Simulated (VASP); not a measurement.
# MoSe3 (P6/mmm) in VASP: single point with PBE

Aim: the single point of MoSe3 with PBE.

Program: VASP 6.6.1. These are calculated values, not measurements. Logs are shortened: lines on timing, memory, paths and dates and some standing lists are left out, and cuts for length are marked.

### 1 The cell of the first run

Symmetry: P6/mmm, No. 191, hexagonal system. The conventional cell has a = 5.087 Å, b = 5.087 Å, c = 4.954 Å, α = 90.00°, β = 90.00°, γ = 120.00°. Within 3.3 Å of Mo (site symmetry 6/mmm) lie 2 Se at 2.48 Å. Within 3.3 Å of Se (site symmetry 6/mmm) lie 2 Mo at 2.48 Å and 6 Se at 2.94 Å. Se (site symmetry -6m2) has 6 Se at 2.94 Å and 6 Mo at 3.84 Å within 3.9 Å.

The cell was generated, and may not be a known phase.

### 2 Single point, PBE, collinear spin

Input file INCAR:

```
SYSTEM = MoSe3
ALGO = Normal ; EDIFF = 1E-6
ENCUT = 500 ; GGA = PE
GGA_COMPAT = .False. ; ISIF = 2
ISMEAR = 0 ; ISPIN = 2
LASPH = .True. ; LCHARG = .True.
LELF = .True. ; LMAXMIX = 4
LORBIT = 11 ; LREAL = .False.
LVHAR = .True. ; LWAVE = .False.
MAGMOM = 1 0 0 0 ; NBANDS = 28
NELM = 200 ; PREC = Accurate
SIGMA = 0.15
```

Input file KPOINTS:

```
k-points
0
Gamma
  4 4 3
  0 0 0
```

Input file POSCAR:

```
MoSe3
1.0
    5.0867039999      0.0000000000      0.0000000000
   -2.5433520000      4.4052148855      0.0000000000
    0.0000000000      0.0000000000      4.9539157529
Mo Se
1 3
Direct
    0.0000000000      0.0000000000      0.0000000000
    0.0000000000      0.0000000000      0.5000000000
    0.3333333333      0.6666666667      0.5000000000
    0.6666666667      0.3333333333      0.5000000000
```

Potentials or basis: VASP PAW PBE potentials, release 64 (Mo_sv, Se).

On the command line:

```
> cat potpaw_PBE.64/Mo_sv/POTCAR potpaw_PBE.64/Se/POTCAR > POTCAR
> mpirun -np 1 vasp_std > vasp.out
```

OUTCAR:

```text
SYSTEM = MoSe3
   EDIFF = 1E-6
   ENCUT = 500
   GGA = PE
   ISIF = 2
   ISMEAR = 0
   ISPIN = 2
   LASPH = .True.
   LORBIT = 11
   LREAL = .False.
   NELM = 200
   PREC = Accurate

 ion  position               nearest neighbor table
   1  0.000  0.000  0.000-   2 2.48   2 2.48
   2  0.000  0.000  0.500-   1 2.48   1 2.48
   3  0.333  0.667  0.500-
   4  0.667  0.333  0.500-

  LATTYP: Found a hexagonal cell.
 ALAT       =     5.0867039999
 C/A-ratio  =     0.9738950316

  Lattice vectors:

 A1 = (   5.0867039999,   0.0000000000,   0.0000000000)
 A2 = (  -2.5433520000,   4.4052148855,   0.0000000000)
 A3 = (   0.0000000000,   0.0000000000,   4.9539157529)

Analysis of symmetry for initial positions (statically):
=====================================================================
 Subroutine PRICEL returns:
 Original cell was already a primitive cell.

 Routine SETGRP: Setting up the symmetry group for a
 hexagonal supercell.

 Subroutine GETGRP returns: Found 24 space group operations
 (whereof 24 operations were pure point group operations)
 out of a pool of 24 trial point group operations.

The static configuration has the point symmetry D_6h.

Analysis of symmetry for dynamics (positions and initial velocities):
=====================================================================
 Subroutine PRICEL returns:
 Original cell was already a primitive cell.

 Routine SETGRP: Setting up the symmetry group for a
 hexagonal supercell.

 Subroutine GETGRP returns: Found 24 space group operations
 (whereof 24 operations were pure point group operations)
 out of a pool of 24 trial point group operations.

The dynamic configuration has the point symmetry D_6h.

Analysis of structural, dynamic, and magnetic symmetry:
=====================================================================
 Subroutine PRICEL returns:
 Original cell was already a primitive cell.

 Routine SETGRP: Setting up the symmetry group for a
 hexagonal supercell.

 Subroutine GETGRP returns: Found 24 space group operations
 (whereof 24 operations were pure point group operations)
 out of a pool of 24 trial point group operations.

The overall configuration has the point symmetry D_6h.

 Subroutine INISYM returns: Found 24 space group operations
 (whereof 24 operations are pure point group operations),
 and found     1 'primitive' translations

----------------------------------------------------------------------------------------

                                     Primitive cell

  volume of cell :     111.0075

  direct lattice vectors                    reciprocal lattice vectors
     5.086704000  0.000000000  0.000000000     0.196590956  0.113501841  0.000000000
    -2.543352000  4.405214886  0.000000000     0.000000000  0.227003682  0.000000000
     0.000000000  0.000000000  4.953915753     0.000000000  0.000000000  0.201860518

  length of vectors
     5.086704000  5.086704000  4.953915753     0.227003682  0.227003682  0.201860518

  position of ions in fractional coordinates (direct lattice)
     0.000000000  0.000000000  0.000000000
     0.000000000  0.000000000  0.500000000
     0.333333333  0.666666667  0.500000000
     0.666666667  0.333333333  0.500000000

  ion indices of the primitive-cell ions
   primitive index   ion index
                 1           1
                 2           2
                 3           3
                 4           4

----------------------------------------------------------------------------------------

 KPOINTS: k-points

Automatic generation of k-mesh.
 Grid dimensions read from file:
 generate k-points for:    4    4    3

 Generating k-lattice:

  Cartesian coordinates                     Fractional coordinates (reciprocal lattice)
     0.049147739  0.028375460  0.000000000     0.250000000  0.000000000  0.000000000
     0.000000000  0.056750921  0.000000000     0.000000000  0.250000000  0.000000000
     0.000000000  0.000000000  0.067286839     0.000000000  0.000000000  0.333333333

  Length of vectors
     0.056750921  0.056750921  0.067286839

  Shift w.r.t. Gamma in fractional coordinates (k-lattice)
     0.000000000  0.000000000  0.000000000

 Subroutine IBZKPT returns following result:
 ===========================================

 Found      8 irreducible k-points:

 Following reciprocal coordinates:
            Coordinates               Weight
  0.000000  0.000000  0.000000      1.000000
  0.250000  0.000000  0.000000      6.000000
  0.500000  0.000000  0.000000      3.000000
  0.250000  0.250000  0.000000      6.000000
  0.000000  0.000000  0.333333      2.000000
  0.250000  0.000000  0.333333     12.000000
  0.500000  0.000000  0.333333      6.000000
  0.250000  0.250000  0.333333     12.000000
   k-points           NKPTS =      8   k-points in BZ     NKDIM =      8   number of bands    NBANDS=     28
   number of dos      NEDOS =    301   number of ions     NIONS =      4
   total plane-waves  NPLWV =  57600
   dimension x,y,z NGX =    40 NGY =   40 NGZ =   36
   dimension x,y,z NGXF=    80 NGYF=   80 NGZF=   72
   ions per type =               1   3
   NGX,Y,Z   is equivalent  to a cutoff of  13.07, 13.07, 12.08 a.u.
   NGXF,Y,Z  is equivalent  to a cutoff of  26.15, 26.15, 24.16 a.u.
 SYSTEM =  MoSe3
   PREC   = accura    normal or accurate (medium, high low for compatibility)
   ISTART =      0    job   : 0-new  1-cont  2-samecut
   ICHARG =      2    charge: 1-file 2-atom 10-const
   ISPIN  =      2    spin polarized calculation?
   LNONCOLLINEAR =      F non collinear calculations
   LSORBIT =      F    spin-orbit coupling
   LASPH  =      T    aspherical Exc in radial PAW
   ENCUT  =  500.0 eV  36.75 Ry    6.06 a.u.   9.27  9.27  9.03*2*pi/ulx,y,z
   NELM   =    200;   NELMIN=  2; NELMDL= -5     # of ELM steps
   EDIFF  = 0.1E-05   stopping-criterion for ELM
   LREAL  =      F    real-space projection
   EDIFFG = 0.1E-04   stopping-criterion for IOM
   NSW    =      0    number of steps for IOM
   IBRION =     -1    ionic relax: 0-MD 1-quasi-New 2-CG
   NFREE  =      0    steps in history (QN), initial steepest desc. (CG)
   ISIF   =      2    stress and relaxation
   ISYM   =      2    0-nonsym 1-usesym 2-fastsym
   POTIM  = 0.5000    time-step for ionic-motion
   TEBEG  =    0.0;   TEEND  =   0.0 temperature during run
   PSTRESS=    0.0 pullay stress
   NELECT =      32.0000    total number of electrons
   NUPDOWN=      -1.0000    fix difference up-down
   EMIN   =  10.00;   EMAX   =-10.00  energy-range for DOS
   EFERMI =   0.00;   METHOD = LEGACY
   ISMEAR =     0;   SIGMA  =   0.15  broadening in eV -4-tet -1-fermi 0-gaus
   EFERMI_NEDOS =   21; number of points for ismear=-14 and -15
   IALGO  =     38    algorithm
   IMIX   =      4    mixing-type and parameters
     AMIX     =   0.40;   BMIX     =  1.00
     AMIX_MAG =   1.60;   BMIX_MAG =  1.00
  volume/ion in A,a.u.               =      27.75       187.28
  Fermi-wavevector in a.u.,A,eV,Ry     =   1.081452  2.043649 15.912550  1.169539
  Thomas-Fermi vector in A             =   2.217469
   LORBIT       =     11    0 simple, 1 ext, 2 COOP (PROOUT), +10 PAW based schemes
   GGA     = PE    functional components
   LHFCALC =     F    Hartree Fock is set to
   AEXX    =    0.0000 exact exchange contribution
   IVDW    =     0    specifies the selected vdW correction
   LEPSILON=     F    determine dielectric tensor
   LRPA    =     F    only Hartree local field effects (RPA)
 spin polarized calculation
 Gauss-broadening in eV      SIGMA  =   0.15
  energy-cutoff  :      500.00
  volume of cell :      111.01
 maximum number of plane-waves:      2844
 NGX is ok and might be reduce to    40

 number of electron      32.0000001 magnetization       4.1429454

 Free energy of the ion-electron system (eV)
  ---------------------------------------------------
  ext. energy  EPLUGINS =         0.00000000
  ---------------------------------------------------
  free energy    TOTEN  =       -16.79398909 eV

  energy without entropy =      -16.76592946  energy(sigma->0) =      -16.77995928

 E-fermi :   3.6677     XC(G=0):  -9.0305

 val. band max:        3.6271157893   @ k =   0.5000   0.0000   0.0000
 cond. band min:       3.6681831337   @ k =   0.5000   0.0000   0.0000
 fundamental gap:      0.0410673444
 Fermi energy:         3.6677316172

 spin component 1

 k-point     1 :       0.0000    0.0000    0.0000
  band No.  band energies     occupation
      1     -58.0749      1.00000
      2     -32.3930      1.00000
      3     -32.2849      1.00000
      4     -32.2849      1.00000
      5     -11.7952      1.00000
      6      -8.4970      1.00000
[... 20 lines left out ...]
     27      12.0995      0.00000
     28      12.7445      0.00000

 k-point     2 :       0.2500    0.0000    0.0000
  band No.  band energies     occupation
      1     -58.0749      1.00000
      2     -32.3929      1.00000
      3     -32.2852      1.00000
      4     -32.2850      1.00000
      5     -11.4340      1.00000
      6      -8.9627      1.00000
[... 20 lines left out ...]
     27      11.7147      0.00000
     28      14.0720      0.00000

 k-point     3 :       0.5000    0.0000    0.0000
  band No.  band energies     occupation
      1     -58.0749      1.00000
      2     -32.3929      1.00000
      3     -32.2855      1.00000
      4     -32.2851      1.00000
      5     -10.7444      1.00000
      6      -9.8228      1.00000
[... 119 lines left out ...]
      2     -32.3950      1.00000
      3     -32.2853      1.00000
      4     -32.2849      1.00000
      5     -10.4613      1.00000
      6      -9.8101      1.00000
[... 20 lines left out ...]
     27      12.8882      0.00000
     28      12.9158      0.00000

 k-point     8 :       0.2500    0.2500    0.3333
  band No.  band energies     occupation
      1     -58.0750      1.00000
      2     -32.3950      1.00000
      3     -32.2852      1.00000
      4     -32.2850      1.00000
      5     -10.5910      1.00000
      6      -9.3335      1.00000
[... 20 lines left out ...]
     27      12.4047      0.00000
     28      12.4682      0.00000
 Fermi energy:         3.6677316172

 spin component 2

 k-point     1 :       0.0000    0.0000    0.0000
  band No.  band energies     occupation
      1     -55.9117      1.00000
      2     -30.2796      1.00000
      3     -29.7337      1.00000
      4     -29.7337      1.00000
      5     -11.7908      1.00000
      6      -8.4797      1.00000
[... 20 lines left out ...]
     27      12.5231      0.00000
     28      13.5660      0.00000

 k-point     2 :       0.2500    0.0000    0.0000
  band No.  band energies     occupation
      1     -55.9116      1.00000
      2     -30.2795      1.00000
      3     -29.7340      1.00000
      4     -29.7338      1.00000
      5     -11.4379      1.00000
      6      -8.9365      1.00000
[... 20 lines left out ...]
     27      12.0377      0.00000
     28      14.5244      0.00000

 k-point     3 :       0.5000    0.0000    0.0000
  band No.  band energies     occupation
      1     -55.9116      1.00000
      2     -30.2795      1.00000
      3     -29.7343      1.00000
      4     -29.7338      1.00000
      5     -10.7937      1.00000
      6      -9.7400      1.00000
[... 120 lines left out ...]
      3     -29.7340      1.00000
      4     -29.7335      1.00000
      5     -10.5358      1.00000
      6      -9.7264      1.00000
[... 20 lines left out ...]
     27      13.2526      0.00000
     28      13.4930      0.00000

 k-point     8 :       0.2500    0.2500    0.3333
  band No.  band energies     occupation
      1     -55.9117      1.00000
      2     -30.2830      1.00000
      3     -29.7339      1.00000
      4     -29.7337      1.00000
      5     -10.6373      1.00000
      6      -9.3038      1.00000
[... 20 lines left out ...]
     27      12.5474      0.00000
     28      12.5760      0.00000

------------------------ aborting loop because EDIFF is reached ----------------------------------------

  FORCE on cell =-STRESS in cart. coord.  units (eV):
  Direction    XX          YY          ZZ          XY          YZ          ZX
  --------------------------------------------------------------------------------------
  -------------------------------------------------------------------------------------
  Total        0.3227972      0.3227972      0.0971071     -0.0000000      0.0000000      0.0000000
  in kB        4.6589518      4.6589518      1.4015532     -0.0000000      0.0000000      0.0000000
  external PRESSURE =       3.5731523 kB  Pullay stress =       0.0000000 kB

 VOLUME and BASIS-vectors are now :
 -----------------------------------------------------------------------------
  energy-cutoff  :      500.00
  volume of cell :      111.01
      direct lattice vectors                 reciprocal lattice vectors
     5.086704000  0.000000000  0.000000000     0.196590956  0.113501841  0.000000000
    -2.543352000  4.405214886  0.000000000     0.000000000  0.227003682  0.000000000
     0.000000000  0.000000000  4.953915753     0.000000000  0.000000000  0.201860518

 POSITION                                       TOTAL-FORCE (eV/Angst)
 -----------------------------------------------------------------------------------
      0.00000      0.00000      0.00000        -0.000000      0.000000      0.000000
      0.00000      0.00000      2.47696        -0.000000      0.000000      0.000000
     -0.00000      2.93681      2.47696        -0.000000      0.000000      0.000000
      2.54335      1.46840      2.47696         0.000000      0.000000      0.000000
 -----------------------------------------------------------------------------------
    total drift:                                0.000000     -0.000000      0.000000

  FREE ENERGIE OF THE ION-ELECTRON SYSTEM (eV)
  ---------------------------------------------------
  free  energy   TOTEN  =       -16.7939890914 eV

  energy  without entropy=      -16.7659294609  energy(sigma->0) =      -16.77995928

 total charge

# of ion       s       p       d       tot
------------------------------------------
    1        2.184   6.039   3.952  12.175
    2        1.492   2.255   0.073   3.820
    3        1.525   2.089   0.036   3.650
    4        1.525   2.089   0.036   3.650
--------------------------------------------------
tot          6.726  12.473   4.097  23.296

 magnetization (x)

# of ion       s       p       d       tot
------------------------------------------
    1        0.085   0.023   3.245   3.353
    2       -0.007  -0.146   0.020  -0.133
    3        0.007   0.065   0.002   0.074
    4        0.007   0.065   0.002   0.074
--------------------------------------------------
tot          0.092   0.006   3.268   3.367
```

It took 76 s on 1 thread of Intel Xeon 8481C, shared host; peak memory 0.28 GiB.

What came out:

```
Free energy                                           : -16.7940 eV
Pressure                                              : 0.4 GPa
Net moment                                            : 4.14 μB per cell
Site moments                                          : Mo +3.35; Se -0.13, +0.07 (each value once) μB
Valence electrons inside the program's atomic spheres : Mo 12.18; Se 3.82, 3.65 (each value once)
```

Levels at points of the mesh, in eV from the Fermi level:
Spin up:
| k point | band 14 | band 15 | band 16 | band 17 | band 18 | band 19 | band 20 | band 21 | band 22 | band 23 |
| --- | --- | --- | --- | --- | --- | --- | --- | --- | --- | --- |
| (0.00, 0.00, 0.00) | -1.64 | -1.43 | -1.24 | -0.98 | -0.98 | -0.25 | 0.83 | 3.17 | 3.17 | 7.00 |
| (0.50, 0.00, 0.00) | -1.25 | -1.19 | -1.07 | -0.51 | -0.26 | 0.00 | 0.62 | 0.71 | 1.73 | 2.51 |
Spin down:
| k point | band 10 | band 11 | band 12 | band 13 | band 14 | band 15 | band 16 | band 17 | band 18 | band 19 |
| --- | --- | --- | --- | --- | --- | --- | --- | --- | --- | --- |
| (0.00, 0.00, 0.00) | -4.28 | -4.20 | -4.20 | -1.20 | -0.19 | 0.49 | 0.64 | 0.64 | 1.83 | 1.83 |
| (0.50, 0.00, 0.00) | -2.70 | -2.48 | -2.40 | -1.02 | -0.04 | 0.24 | 0.52 | 0.76 | 1.37 | 1.42 |

Caveat: the k points lie up to 0.42 Å⁻¹ apart.
